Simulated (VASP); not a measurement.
# TaBe (Pm-3m) in VASP: further runs, part 2 of 2

VASP 6.6.1. The steps go on from the part before.

## Step 3: Single point, PBE

This run uses another cell than the first one, of 13.45 Å³/atom.

Contents of INCAR:

```
  PREC = Accurate
  ENCUT = 520
  EDIFF = 1E-7
  ISMEAR = 0
  SIGMA = 0.1
  LREAL = False
  LASPH = True
  NELM = 100
  ALGO = Normal
  ISIF = 2
  LWAVE = False
  LCHARG = True
  GGA = PE
  LELF = True
  LVHAR = True
  NBANDS = 14
```

Contents of KPOINTS:

```
Automatic mesh
0
Gamma
  6 6 6
```

Contents of POSCAR:

```
TaBe
1.0
    2.9959503744      0.0000000000      0.0000000000
    0.0000000000      2.9959503744      0.0000000000
    0.0000000000      0.0000000000      2.9959503744
Ta Be
1 1
Direct
    0.0000000000      0.0000000000      0.0000000000
    0.5000000000      0.5000000000      0.5000000000
```

Potentials or basis: VASP PAW PBE potentials, release 64 (Ta_pv, Be).

On the command line:

```sh
> cat potpaw_PBE.64/Ta_pv/POTCAR potpaw_PBE.64/Be/POTCAR > POTCAR
> mpirun -np 1 vasp_std > vasp.out
```

Wall time 15 s (1 thread of Oxide Virtual Turin-like, shared host); peak memory 0.11 GiB.

It converged, with:

```yaml
Free_energy: -15.3340 eV
Pressure: 0.3 GPa
Band_gap_on_the_k_mesh: zero (an odd number of electrons rules out a gap without spin polarisation)
```

Levels at points of the mesh, in eV from the Fermi level:
| k point | band 2 | band 3 | band 4 | band 5 | band 6 | band 7 | band 8 | band 9 | band 10 | band 11 |
| --- | --- | --- | --- | --- | --- | --- | --- | --- | --- | --- |
| (0.00, 0.00, 0.00) | -34.01 | -34.01 | -9.12 | -2.47 | -2.47 | 3.95 | 3.95 | 3.95 | 5.00 | 5.00 |
| (0.50, 0.00, 0.00) | -33.96 | -33.96 | -6.06 | -3.79 | -1.50 | 0.08 | 0.08 | 4.35 | 6.11 | 9.48 |
| (0.50, 0.50, 0.00) | -34.48 | -33.91 | -5.11 | -2.10 | -0.96 | -0.96 | 1.63 | 1.63 | 6.12 | 7.40 |
| (0.50, 0.50, 0.50) | -34.41 | -34.41 | -4.24 | -4.24 | -4.24 | 3.03 | 6.32 | 6.32 | 6.49 | 6.49 |

Caveat: spin-orbit coupling is left out, which moves the levels of the heavy elements.

## Step 4: Relaxation of cell and atoms, PBE

Contents of INCAR:

```
SYSTEM = TaBe
  PREC = Accurate
  ENCUT = 600
  EDIFF = 1E-6
  ISMEAR = 0
  SIGMA = 0.1
  LREAL = .False.
  LASPH = .True.
  NELM = 80
  ALGO = Fast
  ISIF = 3
  LWAVE = .False.
  LCHARG = .False.
  GGA = PE
  IBRION = 2
  NSW = 90
  EDIFFG = -0.04
```

Contents of KPOINTS:

```
Automatic mesh
0
Gamma
  6 6 6
  0 0 0
```

Contents of POSCAR:

```
TaBe
1.0
    2.9205902687      0.0000000000      0.0000000000
    0.0000000000      2.9205902687      0.0000000000
    0.0000000000      0.0000000000      2.9205902687
Ta Be
1 1
Direct
    0.0000000000      0.0000000000      0.0000000000
    0.5000000000      0.5000000000      0.5000000000
```

On the command line:

```sh
> cat potpaw_PBE.64/Ta_pv/POTCAR potpaw_PBE.64/Be/POTCAR > POTCAR
> mpirun -np 1 vasp_std > vasp.out
```

Wall time 43 s (1 thread of Oxide Virtual Turin-like, shared host); peak memory 0.11 GiB.

Results (log left out):

```
Free energy                           : -15.3340 eV
Relaxed volume                        : 13.49 Å³/atom
Relaxed cell                          : a = 2.999 Å, b = 2.999 Å, c = 2.999 Å, α = 90.00°, β = 90.00°, γ = 90.00°
Space group after relaxing (to 0.1 Å) : Pm-3m (No. 221)
Energy gained by relaxing             : 46.4 meV/atom
Ionic steps                           : 3
Pressure after relaxing               : -0.3 GPa
Band gap on the k mesh                : zero (an odd number of electrons rules out a gap without spin polarisation)
```

The path:
| step | energy change (eV) | largest force (eV/Å) | pressure (GPa) | volume (Å³) |
| --- | --- | --- | --- | --- |
| 1 | 0.0000 | 0.0000 | 15.72 | 24.91 |
| 2 | 0.0287 | 0.0000 | -13.60 | 29.58 |
| 3 | -0.0928 | 0.0000 | -0.26 | 26.97 |

Final structure:
```cif
data_structure
_symmetry_space_group_name_H-M 'P 1'
_symmetry_Int_Tables_number 1
_cell_length_a 2.9989
_cell_length_b 2.9989
_cell_length_c 2.9989
_cell_angle_alpha 90.000
_cell_angle_beta 90.000
_cell_angle_gamma 90.000
_cell_volume 26.97
loop_
_atom_site_label
_atom_site_type_symbol
_atom_site_fract_x
_atom_site_fract_y
_atom_site_fract_z
_atom_site_occupancy
Ta1 Ta 0.00000 0.00000 0.00000 1
Be1 Be 0.50000 0.50000 0.50000 1
```

Levels at points of the mesh, in eV from the Fermi level:
```csv
k point,band 3,band 4,band 5,band 6,band 7,band 8,band 9,band 10
"(0.00, 0.00, 0.00)",-34.02,-9.11,-2.46,-2.46,3.94,4.98,4.99,4.99
"(0.50, 0.00, 0.00)",-33.97,-6.05,-3.79,-1.49,0.08,0.08,4.33,6.09
"(0.50, 0.50, 0.00)",-33.92,-5.10,-2.10,-0.97,-0.97,1.62,1.62,7.39
"(0.50, 0.50, 0.50)",-34.42,-4.22,-4.22,-4.22,3.01,6.44,6.47,6.47
```

Caveat: spin-orbit coupling is left out, which moves the levels of the heavy elements.

## Step 5: Single point, PBE

This run uses another cell than the first one, of 13.40 Å³/atom.

Contents of INCAR:

```
SYSTEM = TaBe
  PREC = Accurate
  ENCUT = 520
  EDIFF = 1E-6
  ISMEAR = 0
  SIGMA = 0.1
  LREAL = .FALSE.
  LASPH = .TRUE.
  NELM = 60
  ALGO = Normal
  ISIF = 2
  LWAVE = .FALSE.
  LCHARG = .TRUE.
  GGA = PE
  LELF = .TRUE.
  LVHAR = .TRUE.
  NBANDS = 14
```

Contents of KPOINTS:

```
regular mesh
0
G
  18 18 18
  0 0 0
```

Contents of POSCAR:

```
TaBe
1.0
    2.9929316303      0.0000000000      0.0000000000
    0.0000000000      2.9929316303      0.0000000000
    0.0000000000      0.0000000000      2.9929316303
Ta Be
1 1
Direct
    0.0000000000      0.0000000000      0.0000000000
    0.5000000000      0.5000000000      0.5000000000
```

On the command line:

```sh
> cat potpaw_PBE.64/Ta_pv/POTCAR potpaw_PBE.64/Be/POTCAR > POTCAR
> mpirun -np 1 vasp_std > vasp.out
```

Run time: 1.7 min. Hardware: 1 thread of Oxide Virtual Turin-like, shared host; peak memory 0.18 GiB.

The run converged. Its results:

| Property | Result |
| --- | --- |
| Free energy | -15.3576 eV |
| Pressure | 0.1 GPa |
| Band gap on the k mesh | zero (an odd number of electrons rules out a gap without spin polarisation) |

Levels at points of the mesh, in eV from the Fermi level:
| k point | band 3 | band 4 | band 5 | band 6 | band 7 | band 8 | band 9 | band 10 |
| --- | --- | --- | --- | --- | --- | --- | --- | --- |
| (0.00, 0.00, 0.00) | -34.05 | -9.17 | -2.52 | -2.52 | 3.92 | 3.92 | 3.92 | 4.98 |
| (0.50, 0.00, 0.00) | -34.00 | -6.11 | -3.82 | -1.55 | 0.04 | 0.04 | 4.32 | 6.09 |
| (0.50, 0.50, 0.00) | -33.95 | -5.16 | -2.15 | -0.99 | -0.99 | 1.59 | 1.59 | 6.09 |
| (0.50, 0.50, 0.50) | -34.46 | -4.29 | -4.29 | -4.29 | 3.01 | 6.30 | 6.30 | 6.48 |

Caveat: spin-orbit coupling is left out, which moves the levels of the heavy elements.

## Step 6: Relaxation of cell and atoms, PBE

This run uses another cell than the first one, of 13.45 Å³/atom.

Contents of INCAR:

```
PREC = Accurate ; ENCUT = 600
EDIFF = 1E-6 ; ISMEAR = 0
SIGMA = 0.1 ; LREAL = F
LASPH = T ; NELM = 80
ALGO = Normal ; ISIF = 3
LWAVE = F ; LCHARG = F
GGA = PE ; IBRION = 2
NSW = 100 ; EDIFFG = -0.01
```

Contents of KPOINTS:

```
Automatic mesh
0
Gamma
  18 18 18
```

Contents of POSCAR:

```
TaBe
1.0
    2.9959503744      0.0000000000      0.0000000000
    0.0000000000      2.9959503744      0.0000000000
    0.0000000000      0.0000000000      2.9959503744
Ta Be
1 1
Direct
    0.0000000000      0.0000000000      0.0000000000
    0.5000000000      0.5000000000      0.5000000000
```

Potentials or basis: VASP PAW PBE potentials, release 64 (Ta_pv, Be).

On the command line:

```sh
> cat potpaw_PBE.64/Ta_pv/POTCAR potpaw_PBE.64/Be/POTCAR > POTCAR
> mpirun -np 1 vasp_std > vasp.out
```

It took 2.4 min on 1 thread of Oxide Virtual Turin-like, shared host; peak memory 0.19 GiB.

It converged, with:

```
Free energy                           : -15.3579 eV
Relaxed volume                        : 13.42 Å³/atom
Relaxed cell                          : a = 2.994 Å, b = 2.994 Å, c = 2.994 Å, α = 90.00°, β = 90.00°, γ = 90.00°
Space group after relaxing (to 0.1 Å) : Pm-3m (No. 221)
Energy gained by relaxing             : 0.0 meV/atom
Ionic steps                           : 3
Pressure after relaxing               : 0.0 GPa
Band gap on the k mesh                : zero (an odd number of electrons rules out a gap without spin polarisation)
```

Final structure:
```cif
data_structure
_symmetry_space_group_name_H-M 'P 1'
_symmetry_Int_Tables_number 1
_cell_length_a 2.9937
_cell_length_b 2.9937
_cell_length_c 2.9937
_cell_angle_alpha 90.000
_cell_angle_beta 90.000
_cell_angle_gamma 90.000
_cell_volume 26.83
loop_
_atom_site_label
_atom_site_type_symbol
_atom_site_fract_x
_atom_site_fract_y
_atom_site_fract_z
_atom_site_occupancy
Ta1 Ta 0.00000 0.00000 0.00000 1
Be1 Be 0.50000 0.50000 0.50000 1
```

Levels at points of the mesh, in eV from the Fermi level:
| k point | band 4 | band 5 | band 6 | band 7 | band 8 | band 9 |
| --- | --- | --- | --- | --- | --- | --- |
| (0.00, 0.00, 0.00) | -9.17 | -2.52 | -2.52 | 3.92 | 3.92 | 3.92 |
| (0.50, 0.00, 0.00) | -6.11 | -3.82 | -1.55 | 0.04 | 0.04 | 4.32 |
| (0.50, 0.50, 0.00) | -5.16 | -2.15 | -1.00 | -1.00 | 1.59 | 1.59 |
| (0.50, 0.50, 0.50) | -4.28 | -4.28 | -4.28 | 3.01 | 6.29 | 6.29 |

Caveat: spin-orbit coupling is left out, which moves the levels of the heavy elements.

## Step 7: The runs side by side

| task | cell | k mesh | cutoff (eV) | gap on the mesh (eV) | pressure (GPa) | relaxed volume (Å³/atom) |
| --- | --- | --- | --- | --- | --- | --- |
| single point | a = 2.921 Å, 2 atoms | 6 × 6 × 6 | 520 | none | 15.7 | - |
| single point | a = 2.996 Å, 2 atoms | 6 × 6 × 6 | 520 | none | 0.3 | - |
| relaxation of cell and atoms | relaxed from a = 2.921 Å, 2 atoms | 6 × 6 × 6 | 600 | none | -0.3 | 13.49 |
| single point | a = 2.993 Å, 2 atoms | 18 × 18 × 18 | 520 | none | 0.1 | - |
| relaxation of cell and atoms | relaxed from a = 2.996 Å, 2 atoms | 18 × 18 × 18 | 600 | none | 0.0 | 13.42 |

Alike in all rows: level PBE; potentials or basis VASP PAW PBE potentials, release 64 (Ta_pv, Be); no spin polarisation; smearing gaussian 0.1 eV.

Caveats: spin-orbit coupling is left out, which moves the levels of the heavy elements; the cell stands under pressure (at least some runs).

Total energies depend on the potentials used, so only differences within one code and one set of settings carry meaning.
